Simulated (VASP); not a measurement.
# WC (P-6m2) in VASP: vibrations by perturbation theory with LDA

Aim: the vibrations by perturbation theory of WC with LDA.

Everything below comes from runs of VASP 6.6.1. Logs are shortened: lines on timing, memory, paths and dates and some standing lists are left out, and cuts for length are marked.

## 1. The cell of the first run

It takes space group P-6m2 (No. 187, hexagonal). Conventional cell: a = 2.885 Å, b = 2.885 Å, c = 2.812 Å, α = 90.00°, β = 90.00°, γ = 120.00°. W (site symmetry -6m2) has 6 C at 2.18 Å and 8 W at 2.81 to 2.88 Å within 2.9 Å. Within 2.9 Å of C (site symmetry -6m2) lie 6 W at 2.18 Å and 8 C at 2.81 to 2.88 Å.

## 2. Vibrations by perturbation theory, LDA

Contents of INCAR:

```
SYSTEM = WC
ALGO = Normal
EDIFF = 1E-8
ENCUT = 520
IBRION = 8
ISIF = 2
ISMEAR = -1
LASPH = .TRUE.
LCHARG = .FALSE.
LREAL = .FALSE.
LWAVE = .FALSE.
NBANDS = 16
NELM = 80
NSW = 1
PREC = Accurate
SIGMA = 0.15
```

Contents of KPOINTS:

```
k-points
0
G
  18 18 12
  0 0 0
```

Contents of POSCAR:

```
WC
1.0
    2.8849767051      0.0000000000      0.0000000000
   -1.4424883526      2.4984631159      0.0000000000
    0.0000000000      0.0000000000      2.8115856635
W C
1 1
Direct
    0.0000000000      0.0000000000      0.0000000000
    0.6666666667      0.3333333333      0.5000000000
```

Potentials or basis: VASP PAW LDA potentials, release 64 (W_sv, C).

On the command line:

```sh
> cat potpaw_LDA.64/W_sv/POTCAR potpaw_LDA.64/C/POTCAR > POTCAR
> mpirun -np 1 vasp_std > vasp.out
```

OUTCAR:

```text
SYSTEM = WC
   EDIFF = 1E-8
   ENCUT = 520
   IBRION = 8
   ISIF = 2
   ISMEAR = -1
   LASPH = .TRUE.
   LREAL = .FALSE.
   NELM = 80
   NSW = 1
   PREC = Accurate

 ion  position               nearest neighbor table
   1  0.000  0.000  0.000-   2 2.18   2 2.18   2 2.18   2 2.18   2 2.18   2 2.18
   2  0.667  0.333  0.500-   1 2.18   1 2.18   1 2.18   1 2.18   1 2.18   1 2.18

  LATTYP: Found a hexagonal cell.
 ALAT       =     2.8849767051
 C/A-ratio  =     0.9745609587

  Lattice vectors:

 A1 = (   2.8849767051,   0.0000000000,   0.0000000000)
 A2 = (  -1.4424883526,   2.4984631159,   0.0000000000)
 A3 = (   0.0000000000,   0.0000000000,   2.8115856635)

Analysis of symmetry for initial positions (statically):
=====================================================================
 Subroutine PRICEL returns:
 Original cell was already a primitive cell.

 Routine SETGRP: Setting up the symmetry group for a
 hexagonal supercell.

 Subroutine GETGRP returns: Found 12 space group operations
 (whereof 12 operations were pure point group operations)
 out of a pool of 24 trial point group operations.

The static configuration has the point symmetry D_3h.

Analysis of symmetry for dynamics (positions and initial velocities):
=====================================================================
 Subroutine PRICEL returns:
 Original cell was already a primitive cell.

 Routine SETGRP: Setting up the symmetry group for a
 hexagonal supercell.

 Subroutine GETGRP returns: Found 12 space group operations
 (whereof 12 operations were pure point group operations)
 out of a pool of 24 trial point group operations.

The dynamic configuration has the point symmetry D_3h.

 Subroutine INISYM returns: Found 12 space group operations
 (whereof 12 operations are pure point group operations),
 and found     1 'primitive' translations

----------------------------------------------------------------------------------------

                                     Primitive cell

  volume of cell :      20.2659

  direct lattice vectors                    reciprocal lattice vectors
     2.884976705  0.000000000  0.000000000     0.346623249  0.200123026  0.000000000
    -1.442488353  2.498463116  0.000000000     0.000000000  0.400246053  0.000000000
     0.000000000  0.000000000  2.811585663     0.000000000  0.000000000  0.355671183

  length of vectors
     2.884976705  2.884976705  2.811585663     0.400246053  0.400246053  0.355671183

  position of ions in fractional coordinates (direct lattice)
     0.000000000  0.000000000  0.000000000
     0.666666667  0.333333333  0.500000000

  ion indices of the primitive-cell ions
   primitive index   ion index
                 1           1
                 2           2

----------------------------------------------------------------------------------------

 KPOINTS: k-points

Automatic generation of k-mesh.
 Grid dimensions read from file:
 generate k-points for:   18   18   12

 Generating k-lattice:

  Cartesian coordinates                     Fractional coordinates (reciprocal lattice)
     0.019256847  0.011117946  0.000000000     0.055555556  0.000000000  0.000000000
     0.000000000  0.022235892  0.000000000     0.000000000  0.055555556  0.000000000
     0.000000000  0.000000000  0.029639265     0.000000000  0.000000000  0.083333333

  Length of vectors
     0.022235892  0.022235892  0.029639265

[... 74 lines left out ...]
  volume/ion in A,a.u.               =      10.13        68.38
  Fermi-wavevector in a.u.,A,eV,Ry     =   1.573657  2.973781 33.693428  2.476397
  Thomas-Fermi vector in A             =   2.674909
   LORBIT       =      0    0 simple, 1 ext, 2 COOP (PROOUT), +10 PAW based schemes
   GGA     = CA    functional components
   LHFCALC =     F    Hartree Fock is set to
   AEXX    =    0.0000 exact exchange contribution
   IVDW    =     0    specifies the selected vdW correction
   LEPSILON=     F    determine dielectric tensor
   LRPA    =     F    only Hartree local field effects (RPA)
 non-spin polarized calculation
  energy-cutoff  :      520.00
  volume of cell :       20.27
 maximum number of plane-waves:       568
 NGX is ok and might be reduce to    24

--------------------------------------- Ionic step        1  -------------------------------------------

 number of electron      18.0000000 magnetization

 Free energy of the ion-electron system (eV)
  ---------------------------------------------------
  ext. energy  EPLUGINS =         0.00000000
  ---------------------------------------------------
  free energy    TOTEN  =       -24.71085548 eV

  energy without entropy =      -24.68738837  energy(sigma->0) =      -24.69912192

 E-fermi :  11.3770     XC(G=0): -14.1080

 val. band max:       11.3398722933   @ k =   0.3333   0.2222   0.0000
 cond. band min:      11.4169916124   @ k =   0.4444   0.0556   0.4167
 fundamental gap:      0.0771193191
 Fermi energy:        11.3769946118

 k-point     1 :       0.0000    0.0000    0.0000
  band No.  band energies     occupation
      1     -62.1531      2.00000
      2     -26.3958      2.00000
      3     -26.2841      2.00000
      4     -26.2841      2.00000
      5      -3.1271      2.00000
      6       6.8755      2.00000
[... 433 lines left out ...]
      3     -26.5554      2.00000
      4     -26.2717      2.00000
      5       0.3528      2.00000
      6       4.4066      2.00000
[... 8 lines left out ...]
     15      25.4372      0.00000
     16      29.1139      0.00000

 [... further k-points ...]

------------------------ aborting loop because EDIFF is reached ----------------------------------------

  FORCE on cell =-STRESS in cart. coord.  units (eV):
  Direction    XX          YY          ZZ          XY          YZ          ZX
  --------------------------------------------------------------------------------------
  -------------------------------------------------------------------------------------
  Total        0.3059331      0.3059331      0.3648347     -0.0000000      0.0000000     -0.0000000
  in kB       24.1863564     24.1863564     28.8429802     -0.0000000      0.0000000     -0.0000000
  external PRESSURE =      25.7385643 kB  Pullay stress =       0.0000000 kB

 VOLUME and BASIS-vectors are now :
 -----------------------------------------------------------------------------
  energy-cutoff  :      520.00
  volume of cell :       20.27
      direct lattice vectors                 reciprocal lattice vectors
     2.884976705  0.000000000  0.000000000     0.346623249  0.200123026  0.000000000
    -1.442488353  2.498463116  0.000000000     0.000000000  0.400246053  0.000000000
     0.000000000  0.000000000  2.811585663     0.000000000  0.000000000  0.355671183

 POSITION                                       TOTAL-FORCE (eV/Angst)
 -----------------------------------------------------------------------------------
      0.00000      0.00000      0.00000         0.000000      0.000000      0.000000
      1.44249      0.83282      1.40579        -0.000000     -0.000000      0.000000
 -----------------------------------------------------------------------------------
    total drift:                                0.000000     -0.000000      0.000000

  FREE ENERGIE OF THE ION-ELECTRON SYSTEM (eV)
  ---------------------------------------------------
  free  energy   TOTEN  =       -24.7108554823 eV

  energy  without entropy=      -24.6873883653  energy(sigma->0) =      -24.69912192

[... ionic steps 2 to 3 ...]

--------------------------------------- Ionic step        4  -------------------------------------------

------------------------ aborting loop because EDIFF is reached ----------------------------------------
[... 11 lines left out ...]
[... ionic steps 8 to 8 ...]

--------------------------------------- Ionic step        9  -------------------------------------------

 Free energy of the ion-electron system (eV)
  ---------------------------------------------------
  ---------------------------------------------------
  free energy    TOTEN  =        -0.12148286 eV

  energy without entropy =       -0.12148285

------------------------ aborting loop because EDIFF is reached ----------------------------------------

 INTERNAL STRAIN TENSOR  FOR ION    2  DIRECTION 3   (eV/Angst):
 -----------------------------------------------------------------------------
     0.01175  0.00000  0.00000
    -0.00000  0.01175  0.00000
    -0.00000 -0.00000 -0.01590

 INTERNAL STRAIN TENSOR FOR ION    2 for displacements in x,y,z  (eV/Angst):
          X           Y           Z          XY          YZ          ZX
  --------------------------------------------------------------------------------
  x     0.00000    -0.00000    -0.00000    -5.96210     0.00000     0.00000
  y    -5.96210     5.96210    -0.00000    -0.00000     0.00000     0.00000
  z     0.00000     0.00000     0.00000     0.00000     0.00000     0.00000

 SECOND DERIVATIVES (NOT SYMMETRIZED)
 ------------------------------------
               1X          1Y          1Z          2X          2Y          2Z
  1X   -16.725849    0.000000    0.000000   16.725849   -0.000000    0.000000
  1Y     0.000000  -16.725849    0.000000   -0.000000   16.725849    0.000000
  1Z     0.000000    0.000000  -15.223144    0.000000    0.000000   15.223144
  2X    16.728272   -0.000000    0.000000  -16.728272    0.000000    0.000000
  2Y    -0.000000   16.728272    0.000000    0.000000  -16.728272    0.000000
  2Z    -0.000000    0.000000   15.213759    0.000000   -0.000000  -15.213759

 Eigenvectors and eigenvalues of the dynamical matrix
 ----------------------------------------------------

   1 f  =   19.042629 THz   119.648370 2PiTHz  635.193748 cm-1    78.753952 meV
             X         Y         Z           dx          dy          dz
      0.000000  0.000000  0.000000    -0.225009    0.103377   -0.000000
      1.442488  0.832821  1.405793     0.880387   -0.404479   -0.000000
[... 21 lines left out ...]
   6 f/i=    0.001344 THz     0.008443 2PiTHz    0.044825 cm-1     0.005558 meV
             X         Y         Z           dx          dy          dz
      0.000000  0.000000  0.000000     0.000000   -0.000000    0.968835
      1.442488  0.832821  1.405793     0.000000   -0.000000    0.247709

--------------------------------------------------------------------------------------------------------

 ELASTIC MODULI CONTR FROM IONIC RELAXATION (kBar)
 Direction    XX          YY          ZZ          XY          YZ          ZX
 --------------------------------------------------------------------------------
 XX        -137.8415    137.8415     -0.0000      0.0000      0.0000      0.0000
 YY         137.8415   -137.8415      0.0000      0.0000      0.0000      0.0000
 ZZ          -0.0000      0.0000     -0.0000     -0.0000      0.0000      0.0000
 XY           0.0000      0.0000     -0.0000   -137.8415      0.0000      0.0000
 YZ           0.0000      0.0000      0.0000      0.0000      0.0000      0.0000
 ZX           0.0000      0.0000      0.0000      0.0000      0.0000      0.0000
 --------------------------------------------------------------------------------
```

Wall time 21 min (1 thread of AMD EPYC 9R14 (Zen 4), shared host); peak memory 0.77 GiB.

Results:

- Highest phonon frequency at Γ: 635 cm⁻¹

Phonon frequencies in cm⁻¹ (negative: imaginary):
| q point | frequencies |
| --- | --- |
| (0.000, 0.000, 0.000) | 0 0 0 606 635 635 |

Caveat: the cell stands under pressure or tension, which shifts response properties; spin-orbit coupling is left out, which moves the levels of the heavy elements.
